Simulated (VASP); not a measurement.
Set up this calculation in VASP 6.6.1, as the native input.

```yaml
Task: single point
Functional: PBE
Potentials_or_basis: VASP PAW PBE potentials, release 64 (Tm_3, I), 4f in core
Cutoff: 500 eV
k_mesh: 6 × 6 × 6
Occupations: gaussian, width 0.1 eV
Spin: no spin polarisation
Dipole_correction: no
Further_INCAR_settings: ALGO = Normal; EDIFF = 1e-06; NBANDS = 26
```

The structure of TmI4 lies in POSCAR:

```
TmI4
1.0
    6.4754359813      0.0000000000      0.0000000000
    0.0000000000      6.4754359813      0.0000000000
    0.0000000000      0.0000000000      6.4754359813
Tm I
1 4
Direct
    0.0000000000      0.0000000000      0.0000000000
    0.2531422974      0.2531422974      0.2531422974
    0.7468577026      0.7468577026      0.2531422974
    0.2531422974      0.7468577026      0.7468577026
    0.7468577026      0.2531422974      0.7468577026
```

The cell was generated, and may not be a known phase.

These files were run (other wordings do the same):

INCAR

```
ALGO = Normal
EDIFF = 1E-6
ENCUT = 500
GGA = PE
GGA_COMPAT = F
ISIF = 2
ISMEAR = 0
LASPH = T
LCHARG = F
LMAXMIX = 6
LREAL = F
LWAVE = F
NBANDS = 26
NELM = 200
PREC = Accurate
SIGMA = 0.1
```

KPOINTS

```
k-points
0
Gamma
  6 6 6
```

Potentials or basis: VASP PAW PBE potentials, release 64 (Tm_3, I), 4f in core.

The run is started by

```bash
$ cat potpaw_PBE.64/Tm_3/POTCAR potpaw_PBE.64/I/POTCAR > POTCAR
$ mpirun -np 1 vasp_std > vasp.out
```

It gave:

```yaml
Pressure: 0.1 GPa
Largest_force: 0.033 eV/Å
Band_gap_on_the_k_mesh: zero (an odd number of electrons rules out a gap without spin polarisation)
```

Caveat: spin-orbit coupling is left out, which moves the levels of the heavy elements; the 4f electrons are frozen in the core, so they carry no moment and show no levels; an odd number of electrons without spin polarisation forces a metal; a magnetic or distorted state may lie lower; the run has no spin polarisation.

Run time: 97 s on 1 thread of Intel(R) Xeon(R) Platinum 8488C (Sapphire Rapids), on a shared host, peak memory 0.38 GiB.
